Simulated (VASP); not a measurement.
Input of a VASP 6.6.1 run:

The input INCAR:

```
SYSTEM = MgO
  PREC = Accurate
  ENCUT = 840
  EDIFF = 1E-6
  ISMEAR = 0
  SIGMA = 0.02
  LREAL = .FALSE.
  LASPH = .TRUE.
  NELM = 120
  ALGO = Normal
  ISIF = 2
  LWAVE = .FALSE.
  LCHARG = .TRUE.
  LELF = .TRUE.
  LVHAR = .TRUE.
  NBANDS = 24
  GGA_COMPAT = .FALSE.
```

The input KPOINTS:

```
Automatic mesh
0
G
  8 8 6
  0 0 0
```

The input POSCAR:

```
MgO
1.0
    2.9420219319      0.0000000000      0.0000000000
    0.0000000000      2.9420219319      0.0000000000
    0.0000000000      0.0000000000      4.1606473400
Mg O
2 2
Direct
    0.0000000000      0.0000000000      0.0000000000
    0.5000000000      0.5000000000      0.5000000000
    0.5000000000      0.5000000000      0.0000000000
    0.0000000000      1.0000000000      0.5000000000
```

Potentials or basis: VASP PAW LDA potentials, release 64 (Mg_sv, O).

Command:

```sh
$ cat potpaw_LDA.64/Mg_sv/POTCAR potpaw_LDA.64/O/POTCAR > POTCAR
$ mpirun -np 1 vasp_std > vasp.out
```

Task: Predict the pressure.

Result: 0.4 GPa.

Task: Predict the band gap on the k mesh.

Result: 5.03 eV.

The LDA single point behind this (4 atoms in its input) needed 54 s (wall time) on one MPI rank of Intel Xeon Platinum 8488C (Sapphire Rapids). The host was shared, so the time is rough.
